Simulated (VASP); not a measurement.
TiC3, 4 atoms in the cell. The structure is trigonal, space group R3m (No. 160). The conventional cell has a = 6.413 Å, b = 6.413 Å, c = 2.960 Å, α = 90.00°, β = 90.00°, γ = 120.00°. Ti (site symmetry 3m) has 9 C at 2.08 to 2.31 Å within 2.8 Å. Within 3.0 Å of C (site symmetry m) lie 3 Ti at 2.08 to 2.31 Å and 12 C at 2.13 to 2.96 Å. The cell was generated, and may not be a known phase.

* Program: VASP 6.6.1
* Task: single point
* Functional: PBE
* Potentials or basis: VASP PAW PBE potentials, release 64 (Ti_sv, C)
* Cutoff: 600 eV
* k mesh: 6 × 6 × 6
* Occupations: gaussian, width 0.2 eV
* Spin: no spin polarisation
* Dipole correction: no
* Further INCAR settings: ALGO = Normal; EDIFF = 1e-06; NBANDS = 20

Potentials or basis: VASP PAW PBE potentials, release 64 (Ti_sv, C).

Run with:

```bash
$ cat potpaw_PBE.64/Ti_sv/POTCAR potpaw_PBE.64/C/POTCAR > POTCAR
$ mpirun -np 1 vasp_std > vasp.out
```

Hardware: 1 thread of Intel Xeon 8259CL, with other jobs on the host.

Problem. How long does it take, and how much memory?

Solution. Run time: 48 s on 1 thread of Intel Xeon 8259CL, on a shared host, peak memory 0.18 GiB. Counts: scf iterations 13, k points 32.
